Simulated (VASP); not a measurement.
# B (P6_3/mmc) in VASP: a series of runs

The runs below take B through single point, with PBEsol.

Program: VASP 6.6.1. These are calculated values, not measurements. Logs are shortened: lines on timing, memory, paths and dates and some standing lists are left out, and cuts for length are marked.

## Step 1: The cell of the first run

The structure is hexagonal, space group P6_3/mmc (No. 194). The conventional cell has a = 1.687 Å, b = 1.687 Å, c = 7.072 Å, α = 90.00°, β = 90.00°, γ = 120.00°. B (site symmetry -6m2) has 6 B at 1.69 Å within 2.2 Å.

This isn't the form of B at room conditions, which is rhombohedral.

## Step 2: Single point, PBEsol (8.71 Å³/atom)

Input file INCAR:

```
SYSTEM = B
PREC = Accurate
ENCUT = 500
EDIFF = 1E-6
ISMEAR = -1
SIGMA = 0.1
LREAL = .FALSE.
LASPH = .TRUE.
NELM = 120
ALGO = Normal
ISIF = 2
LWAVE = .FALSE.
LCHARG = .FALSE.
GGA = PS
NBANDS = 10
GGA_COMPAT = .FALSE.
```

Input file KPOINTS:

```
Automatic mesh
0
G
  23 23 5
  0 0 0
```

Input file POSCAR:

```
B
1.0
    1.6867317254      0.0000000000      0.0000000000
   -0.8433658627      1.4607525235      0.0000000000
    0.0000000000      0.0000000000      7.0716585332
B
2
Direct
    0.3333333333      0.6666666667      0.2500000000
    0.6666666667      0.3333333333      0.7500000000
```

Potentials or basis: VASP PAW PBE potentials, release 64 (B).

Run with:

```sh
cat potpaw_PBE.64/B/POTCAR > POTCAR
mpirun -np 1 vasp_std > vasp.out
```

OUTCAR:

```text
SYSTEM = B
   PREC = Accurate
   ENCUT = 500
   EDIFF = 1E-6
   ISMEAR = -1
   LREAL = .FALSE.
   LASPH = .TRUE.
   NELM = 120
   ISIF = 2
   GGA = PS

 ion  position               nearest neighbor table
   1  0.333  0.667  0.250-
   2  0.667  0.333  0.750-

  LATTYP: Found a hexagonal cell.
 ALAT       =     1.6867317254
 C/A-ratio  =     4.1925212093

  Lattice vectors:

 A1 = (   1.6867317254,   0.0000000000,   0.0000000000)
 A2 = (  -0.8433658627,   1.4607525235,   0.0000000000)
 A3 = (   0.0000000000,   0.0000000000,   7.0716585332)

Analysis of symmetry for initial positions (statically):
=====================================================================
 Subroutine PRICEL returns:
 Original cell was already a primitive cell.

 Routine SETGRP: Setting up the symmetry group for a
 hexagonal supercell.

 Subroutine GETGRP returns: Found 24 space group operations
 (whereof 12 operations were pure point group operations)
 out of a pool of 24 trial point group operations.

The static configuration has the point symmetry D_3d.
 The point group associated with its full space group is D_6h.

Analysis of symmetry for dynamics (positions and initial velocities):
=====================================================================
 Subroutine PRICEL returns:
 Original cell was already a primitive cell.

 Routine SETGRP: Setting up the symmetry group for a
 hexagonal supercell.

 Subroutine GETGRP returns: Found 24 space group operations
 (whereof 12 operations were pure point group operations)
 out of a pool of 24 trial point group operations.

The dynamic configuration has the point symmetry D_3d.
 The point group associated with its full space group is D_6h.

 Subroutine INISYM returns: Found 24 space group operations
 (whereof 12 operations are pure point group operations),
 and found     1 'primitive' translations

----------------------------------------------------------------------------------------

                                     Primitive cell

  volume of cell :      17.4238

  direct lattice vectors                    reciprocal lattice vectors
     1.686731725  0.000000000  0.000000000     0.592862507  0.342289328  0.000000000
    -0.843365863  1.460752524  0.000000000     0.000000000  0.684578656  0.000000000
     0.000000000  0.000000000  7.071658533     0.000000000  0.000000000  0.141409543

  length of vectors
     1.686731725  1.686731725  7.071658533     0.684578656  0.684578656  0.141409543

  position of ions in fractional coordinates (direct lattice)
     0.333333333  0.666666667  0.250000000
     0.666666667  0.333333333  0.750000000

  ion indices of the primitive-cell ions
   primitive index   ion index
                 1           1
                 2           2

----------------------------------------------------------------------------------------

 KPOINTS: Automatic mesh

Automatic generation of k-mesh.
 Grid dimensions read from file:
 generate k-points for:   23   23    5

 Generating k-lattice:

  Cartesian coordinates                     Fractional coordinates (reciprocal lattice)
     0.025776631  0.014882145  0.000000000     0.043478261  0.000000000  0.000000000
     0.000000000  0.029764289  0.000000000     0.000000000  0.043478261  0.000000000
     0.000000000  0.000000000  0.028281909     0.000000000  0.000000000  0.200000000

  Length of vectors
     0.029764289  0.029764289  0.028281909

  Shift w.r.t. Gamma in fractional coordinates (k-lattice)
     0.000000000  0.000000000  0.000000000

 Subroutine IBZKPT returns following result:
 ===========================================

 Found    168 irreducible k-points:

 Following reciprocal coordinates:
            Coordinates               Weight
  0.000000  0.000000  0.000000      1.000000
  0.043478  0.000000  0.000000      6.000000
  0.086957  0.000000  0.000000      6.000000
  0.130435  0.000000  0.000000      6.000000
  0.173913  0.000000  0.000000      6.000000
  0.217391 -0.000000  0.000000      6.000000
[... 16 lines left out ...]
  0.478261  0.043478  0.000000      6.000000
  0.086957  0.086957  0.000000      6.000000
 [... further k-points ...]
   k-points           NKPTS =    168   k-points in BZ     NKDIM =    168   number of bands    NBANDS=     10
   number of dos      NEDOS =    301   number of ions     NIONS =      2
   total plane-waves  NPLWV =   7776
   dimension x,y,z NGX =    12 NGY =   12 NGZ =   54
   dimension x,y,z NGXF=    24 NGYF=   24 NGZF=  108
   ions per type =               2
   NGX,Y,Z   is equivalent  to a cutoff of  11.83, 11.83, 12.69 a.u.
   NGXF,Y,Z  is equivalent  to a cutoff of  23.65, 23.65, 25.39 a.u.
 SYSTEM =  B
   PREC   = accura    normal or accurate (medium, high low for compatibility)
   ISTART =      0    job   : 0-new  1-cont  2-samecut
   ICHARG =      2    charge: 1-file 2-atom 10-const
   ISPIN  =      1    spin polarized calculation?
   LNONCOLLINEAR =      F non collinear calculations
   LSORBIT =      F    spin-orbit coupling
   LASPH  =      T    aspherical Exc in radial PAW
   ENCUT  =  500.0 eV  36.75 Ry    6.06 a.u.   3.08  3.08 12.89*2*pi/ulx,y,z
   NELM   =    120;   NELMIN=  2; NELMDL= -5     # of ELM steps
   EDIFF  = 0.1E-05   stopping-criterion for ELM
   LREAL  =      F    real-space projection
   EDIFFG = 0.1E-04   stopping-criterion for IOM
   NSW    =      0    number of steps for IOM
   IBRION =     -1    ionic relax: 0-MD 1-quasi-New 2-CG
   NFREE  =      0    steps in history (QN), initial steepest desc. (CG)
   ISIF   =      2    stress and relaxation
   ISYM   =      2    0-nonsym 1-usesym 2-fastsym
   POTIM  = 0.5000    time-step for ionic-motion
   TEBEG  =    0.0;   TEEND  =   0.0 temperature during run
   PSTRESS=    0.0 pullay stress
   NELECT =       6.0000    total number of electrons
   NUPDOWN=      -1.0000    fix difference up-down
   EMIN   =  10.00;   EMAX   =-10.00  energy-range for DOS
   EFERMI =   0.00;   METHOD = LEGACY
   ISMEAR =    -1;   SIGMA  =   0.10  broadening in eV -4-tet -1-fermi 0-gaus
   EFERMI_NEDOS =   21; number of points for ismear=-14 and -15
   IALGO  =     38    algorithm
   IMIX   =      4    mixing-type and parameters
     AMIX     =   0.40;   BMIX     =  1.00
     AMIX_MAG =   1.60;   BMIX_MAG =  1.00
  volume/ion in A,a.u.               =       8.71        58.79
  Fermi-wavevector in a.u.,A,eV,Ry     =   1.147477  2.168417 17.914834  1.316703
  Thomas-Fermi vector in A             =   2.284157
   LORBIT       =      0    0 simple, 1 ext, 2 COOP (PROOUT), +10 PAW based schemes
   GGA     = PS    functional components
   LHFCALC =     F    Hartree Fock is set to
   AEXX    =    0.0000 exact exchange contribution
   IVDW    =     0    specifies the selected vdW correction
   LEPSILON=     F    determine dielectric tensor
   LRPA    =     F    only Hartree local field effects (RPA)
 non-spin polarized calculation
  energy-cutoff  :      500.00
  volume of cell :       17.42
 maximum number of plane-waves:       461
   NGX =  7   NGY =  7   NGZ = 25

 number of electron       6.0000000 magnetization

 Free energy of the ion-electron system (eV)
  ---------------------------------------------------
  ext. energy  EPLUGINS =         0.00000000
  ---------------------------------------------------
  free energy    TOTEN  =       -12.61063567 eV

  energy without entropy =      -12.60073983  energy(sigma->0) =      -12.60568775

 E-fermi :   5.7543     XC(G=0): -10.4762

 val. band max:        5.6475535210   @ k =   0.3043   0.0870   0.4000
 cond. band min:       5.7652842630   @ k =   0.2609   0.1304   0.4000
 fundamental gap:      0.1177307420
 Fermi energy:         5.7542684872

 k-point     1 :       0.0000    0.0000    0.0000
  band No.  band energies     occupation
      1     -11.8423      2.00000
      2     -11.4450      2.00000
      3      -3.3939      2.00000
      4      -1.1943      2.00000
      5       7.8825      0.00000
      6      15.0611      0.00000
      7      20.2007      0.00000
      8      31.1810      0.00000
      9      31.1834      0.00000
     10      31.1861      0.00000

 k-point     2 :       0.0435    0.0000    0.0000
  band No.  band energies     occupation
      1     -11.7538      2.00000
      2     -11.3598      2.00000
      3      -3.2649      2.00000
      4      -1.0674      2.00000
      5       7.9906      0.00000
      6      15.1847      0.00000
      7      20.2416      0.00000
      8      30.7047      0.00000
      9      30.8834      0.00000
     10      30.8899      0.00000

 k-point     3 :       0.0870    0.0000    0.0000
  band No.  band energies     occupation
      1     -11.4886      2.00000
      2     -11.1045      2.00000
      3      -2.8779      2.00000
      4      -0.6871      2.00000
      5       8.3138      0.00000
      6      15.5544      0.00000
      7      20.3429      0.00000
      8      29.3648      0.00000
      9      29.9756      0.00000
     10      30.0870      0.00000

 k-point     4 :       0.1304    0.0000    0.0000
  band No.  band energies     occupation
      1     -11.0485      2.00000
      2     -10.6803      2.00000
      3      -2.2338      2.00000
      4      -0.0546      2.00000
      5       8.8474      0.00000
      6      16.1669      0.00000
      7      20.4141      0.00000
      8      27.3614      0.00000
      9      28.5551      0.00000
     10      28.9748      0.00000

 k-point     5 :       0.1739    0.0000    0.0000
  band No.  band energies     occupation
      1     -10.4364      2.00000
      2     -10.0899      2.00000
      3      -1.3343      2.00000
      4       0.8273      2.00000
      5       9.5786      0.00000
      6      17.0148      0.00000
      7      20.1980      0.00000
      8      24.9051      0.00000
      9      27.0137      0.00000
     10      27.7292      0.00000

 k-point     6 :       0.2174   -0.0000    0.0000
  band No.  band energies     occupation
      1      -9.6584      2.00000
      2      -9.3384      2.00000
      3      -0.1823      2.00000
      4       1.9540      2.00000
      5      10.4720      0.00000
      6      18.0831      0.00000
      7      19.2089      0.00000
      8      22.2444      0.00000
      9      26.0872      0.00000
     10      26.4871      0.00000
[... 183 lines left out ...]
 k-point    21 :       0.3913    0.0435    0.0000
  band No.  band energies     occupation
      1      -4.6362      2.00000
      2      -4.4941      2.00000
      3       7.9169      0.00000
      4       8.9373      0.00000
      5       9.2853      0.00000
      6       9.6339      0.00000
      7      19.5351      0.00000
      8      21.0839      0.00000
      9      22.0255      0.00000
     10      22.5214      0.00000

 k-point    22 :       0.4348    0.0435    0.0000
  band No.  band energies     occupation
      1      -3.6975      2.00000
      2      -3.6122      2.00000
      3       7.5658      0.00000
      4       7.8311      0.00000
      5       9.9809      0.00000
      6      11.2659      0.00000
      7      18.8945      0.00000
      8      20.6166      0.00000
      9      21.1041      0.00000
     10      21.7221      0.00000

 k-point    23 :       0.4783    0.0435    0.0000
  band No.  band energies     occupation
      1      -3.3121      2.00000
      2      -3.2682      2.00000
      3       7.0328      0.00001
      4       7.2857      0.00000
      5      11.2004      0.00000
      6      11.8068      0.00000
      7      17.8682      0.00000
      8      19.5895      0.00000
      9      21.4996      0.00000
     10      21.5709      0.00000

 k-point    24 :       0.0870    0.0870    0.0000
  band No.  band energies     occupation
      1     -10.7848      2.00000
      2     -10.4259      2.00000
      3      -1.8479      2.00000
      4       0.3239      2.00000
      5       9.1669      0.00000
      6      16.5321      0.00000
      7      20.4679      0.00000
      8      27.1554      0.00000
      9      27.1719      0.00000
     10      27.2693      0.00000

 [... further k-points ...]
[... 5 lines left out ...]
  --------------------------------------------------------------------------------------
  -------------------------------------------------------------------------------------
  Total        1.2262376      1.2262376     -0.0200008      0.0000000     -0.0000000      0.0000000
  in kB      112.7564184    112.7564184     -1.8391373      0.0000000     -0.0000000      0.0000000
  external PRESSURE =      74.5578999 kB  Pullay stress =       0.0000000 kB

 VOLUME and BASIS-vectors are now :
 -----------------------------------------------------------------------------
  energy-cutoff  :      500.00
  volume of cell :       17.42
      direct lattice vectors                 reciprocal lattice vectors
     1.686731725  0.000000000  0.000000000     0.592862507  0.342289328  0.000000000
    -0.843365863  1.460752524  0.000000000     0.000000000  0.684578656  0.000000000
     0.000000000  0.000000000  7.071658533     0.000000000  0.000000000  0.141409543

 POSITION                                       TOTAL-FORCE (eV/Angst)
 -----------------------------------------------------------------------------------
     -0.00000      0.97384      1.76791         0.000000     -0.000000      0.000000
      0.84337      0.48692      5.30374        -0.000000      0.000000      0.000000
 -----------------------------------------------------------------------------------
    total drift:                               -0.000000      0.000000     -0.000000

  FREE ENERGIE OF THE ION-ELECTRON SYSTEM (eV)
  ---------------------------------------------------
  free  energy   TOTEN  =       -12.6106356717 eV

  energy  without entropy=      -12.6007398307  energy(sigma->0) =      -12.60568775
```

It took 8.4 s on 1 thread of Intel Xeon 8259CL, shared host; peak memory 0.13 GiB.

What came out:

| Item | Value |
| --- | --- |
| Free energy | -12.6106 eV |
| Pressure | 7.5 GPa |
| Band gap on the k mesh | zero (bands 3 and 4 overlap by 10.81 eV) |

Levels at points of the mesh, in eV from the Fermi level:
```
           k point  band 1  band 2  band 3  band 4  band 5  band 6  band 7  band 8
(0.00, 0.00, 0.00)  -17.60  -17.20   -9.15   -6.95    2.13    9.31   14.45   25.43
```

Caveat: the stress differs along the axes, from -0 to 11 GPa; the PAW data sets were made with another functional, which shifts forces and pressure a little; this functional lacks dispersion, which binds layers or chains, so the pressure and a relaxed spacing across them are unreliable.

## Step 3: Single point, PBEsol (9.07 Å³/atom)

This run uses another cell than the first one, of 9.07 Å³/atom.

INCAR is that of step 2.

Input file KPOINTS:

```
regular mesh
0
G
  23 23 5
  0 0 0
```

Input file POSCAR:

```
B
1.0
    1.7098405110      0.0000000000      0.0000000000
   -0.8549202555      1.4807653189      0.0000000000
    0.0000000000      0.0000000000      7.1685426072
B
2
Direct
    0.3333333333      0.6666666667      0.2500000000
    0.6666666667      0.3333333333      0.7500000000
```

Potentials or basis: VASP PAW PBE potentials, release 64 (B).

Run with:

```sh
cat potpaw_PBE.64/B/POTCAR > POTCAR
mpirun -np 1 vasp_std > vasp.out
```

Run time: 12 s. Hardware: 1 thread of Intel Xeon 8259CL, shared host; peak memory 0.13 GiB.

Results (log left out):

* Free energy: -12.6254 eV
* Pressure: -0.9 GPa
* Band gap on the k mesh: zero (bands 3 and 4 overlap by 10.43 eV)

Stress tensor (GPa, compression positive):
```
-1.05  0.00  0.00
 0.00 -1.05  0.00
 0.00  0.00 -0.50
```

Levels at points of the mesh, in eV from the Fermi level:
| k point | band 1 | band 2 | band 3 | band 4 | band 5 | band 6 |
| --- | --- | --- | --- | --- | --- | --- |
| (0.00, 0.00, 0.00) | -17.30 | -16.93 | -8.83 | -6.73 | 2.18 | 9.13 |

Caveat: the PAW data sets were made with another functional, which shifts forces and pressure a little; this functional lacks dispersion, which binds layers or chains, so the pressure and a relaxed spacing across them are unreliable.

## Step 4: Single point, PBEsol (9.80 Å³/atom)

This run uses another cell than the first one, of 9.80 Å³/atom.

Input file INCAR:

```
SYSTEM = B
PREC = Accurate
ENCUT = 500
EDIFF = 1E-6
ISMEAR = -1
SIGMA = 0.1
LREAL = .False.
LASPH = .True.
NELM = 120
ALGO = Normal
ISIF = 2
LWAVE = .False.
LCHARG = .False.
GGA = PS
NBANDS = 10
GGA_COMPAT = .False.
```

Input file KPOINTS:

```
Automatic mesh
0
Gamma
  23 23 5
  0 0 0
```

Input file POSCAR:

```
B
1.0
    1.7542716879      0.0000000000      0.0000000000
   -0.8771358439      1.5192438468      0.0000000000
    0.0000000000      0.0000000000      7.3548212586
B
2
Direct
    0.3333333333      0.6666666667      0.2500000000
    0.6666666667      0.3333333333      0.7500000000
```

Run with:

```sh
cat potpaw_PBE.64/B/POTCAR > POTCAR
mpirun -np 1 vasp_std > vasp.out
```

Wall time 17 s (1 thread of Intel Xeon 8259CL, shared host); peak memory 0.14 GiB.

The run converged. Its results:

- Free energy: -12.5576 eV
- Pressure: -13.5 GPa
- Band gap on the k mesh: zero (bands 3 and 4 overlap by 9.84 eV)

Stress tensor (GPa, compression positive):
```
-19.68   0.00   0.00
  0.00 -19.68   0.00
  0.00   0.00  -0.99
```

Levels at points of the mesh, in eV from the Fermi level:
```csv
k point,band 1,band 2,band 3,band 4,band 5,band 6,band 7,band 8
"(0.00, 0.00, 0.00)",-16.70,-16.38,-8.22,-6.30,2.31,8.85,13.61,22.75
```

Caveat: the stress differs along the axes, from -20 to -1 GPa; the PAW data sets were made with another functional, which shifts forces and pressure a little; this functional lacks dispersion, which binds layers or chains, so the pressure and a relaxed spacing across them are unreliable.

## Step 5: Single point, PBEsol (10.16 Å³/atom)

This run uses another cell than the first one, of 10.16 Å³/atom.

Input file INCAR:

```
PREC = Accurate
ENCUT = 500
EDIFF = 1E-6
ISMEAR = -1
SIGMA = 0.1
LREAL = F
LASPH = T
NELM = 120
ALGO = Normal
ISIF = 2
LWAVE = F
LCHARG = F
GGA = PS
NBANDS = 10
GGA_COMPAT = F
```

Input file KPOINTS:

```
Automatic mesh
0
Gamma
  23 23 5
```

Input file POSCAR:

```
B
1.0
    1.7756673537      0.0000000000      0.0000000000
   -0.8878336768      1.5377730370      0.0000000000
    0.0000000000      0.0000000000      7.4445230413
B
2
Direct
    0.3333333333      0.6666666667      0.2500000000
    0.6666666667      0.3333333333      0.7500000000
```

Run with:

```sh
cat potpaw_PBE.64/B/POTCAR > POTCAR
mpirun -np 1 vasp_std > vasp.out
```

Wall time 17 s (1 thread of Intel Xeon 8259CL, shared host); peak memory 0.14 GiB.

Results (log left out):

```yaml
Free_energy: -12.4861 eV
Pressure: -18.1 GPa
Band_gap_on_the_k_mesh: zero (bands 3 and 4 overlap by 9.57 eV)
```

Stress tensor (GPa, compression positive):
```
-26.49   0.00   0.00
  0.00 -26.49   0.00
  0.00   0.00  -1.19
```

Levels at points of the mesh, in eV from the Fermi level:
| k point | band 1 | band 2 | band 3 | band 4 | band 5 | band 6 | band 7 |
| --- | --- | --- | --- | --- | --- | --- | --- |
| (0.00, 0.00, 0.00) | -16.40 | -16.10 | -7.93 | -6.09 | 2.39 | 8.75 | 13.39 |

Caveat: the stress differs along the axes, from -26 to -1 GPa; the PAW data sets were made with another functional, which shifts forces and pressure a little; this functional lacks dispersion, which binds layers or chains, so the pressure and a relaxed spacing across them are unreliable.

## Step 6: Summary

```tsv
cell	gap on the mesh (eV)	pressure (GPa)
a = 1.687, b = 1.687, c = 7.072 Å, angles 90.0, 90.0, 120.0°, 2 atoms	none	7.5
a = 1.710, b = 1.710, c = 7.169 Å, angles 90.0, 90.0, 120.0°, 2 atoms	none	-0.9
a = 1.754, b = 1.754, c = 7.355 Å, angles 90.0, 90.0, 120.0°, 2 atoms	none	-13.5
a = 1.776, b = 1.776, c = 7.445 Å, angles 90.0, 90.0, 120.0°, 2 atoms	none	-18.1
```

Alike in all rows: task single point; level PBEsol; potentials or basis VASP PAW PBE potentials, release 64 (B); no spin polarisation; k mesh 23 × 23 × 5; cutoff (eV) 500; smearing fermi-dirac 0.1 eV.

Caveats: the PAW data sets were made with another functional, which shifts forces and pressure a little; this functional lacks dispersion, which binds layers or chains, so the pressure and a relaxed spacing across them are unreliable; the stress differs along the axes, from -0 to 11 GPa (at least some runs); the stress differs along the axes, from -20 to -1 GPa (at least some runs); the stress differs along the axes, from -26 to -1 GPa (at least some runs).

Absolute energies hang on the potentials; compare differences alone.

The gap in the log of VASP goes by the Fermi energy; the results here count the filled bands.